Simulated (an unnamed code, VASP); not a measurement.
# MnAs: VASP beside the unnamed code

```xyz
4
Lattice="3.5748 0.0000 0.0000 -1.7874 3.0959 0.0000 0.0000 0.0000 5.3349" Properties=species:S:1:pos:R:3 pbc="T T T"
Mn    0.0000    0.0000    0.0000
Mn    0.0000    0.0000    2.6674
As    0.0000    2.0639    1.3337
As    1.7874    1.0320    4.0012
```

Alike in both runs: functional PBEsol; k mesh 12 × 12 × 8; occupations gaussian, width 0.1 eV; collinear spin.

The unnamed code relaxed the structure, and its values are those at the end. VASP's run is a single point on that final structure, the one shown.

|  | VASP | unnamed code |
| --- | --- | --- |
| version | VASP 6.6.1 | unnamed code |
| potentials or method | VASP PAW PBE potentials, release 64 (Mn_pv, As) | scalar-relativistic, plane waves, PAW |
| plane-wave cutoff (eV) | 520 | 420 |
| valence electrons in the cell | 36 | 60 |

The unnamed code gave:

| Item | Value |
| --- | --- |
| gap on the k mesh at the Fermi level (eV) | none |
| pressure (GPa) | 0.0 |
| net moment per atom (μB) | 1.23 |
| size of the moment on the site where the two differ most (μB) | 2.42 |

**Question.** Estimate VASP's values.

**Answer.** gap on the k mesh at the Fermi level (eV): none; pressure (GPa): 0.3; net moment per atom (μB): 1.22; size of the moment on the site where the two differ most (μB): 2.49.

VASP's potentials were made for PBE, not for PBEsol. Site moments also hang on the region over which each program counts them. A gap of «none» marks a metal or a gap that the smearing closes. VASP's potentials hold 36 valence electrons a cell and the unnamed code's 60, so a difference there can come from the potentials and not from the codes.

Cost of the runs:

- unnamed code: 238 s of wall time on 1 thread of an Intel Xeon at 2.5 GHz (Skylake/Cascade Lake), started by `dft run input.yaml --threads 1 --pin off --max-ram 2560MiB --backend cpu --events-out ev --progress --plain --runs-dir out`.

Each run was timed once on a shared host, so it is rough. The unnamed code's time covers its whole relaxation, of 4 steps. The unnamed code was a development build. These times show the scale of the cost.
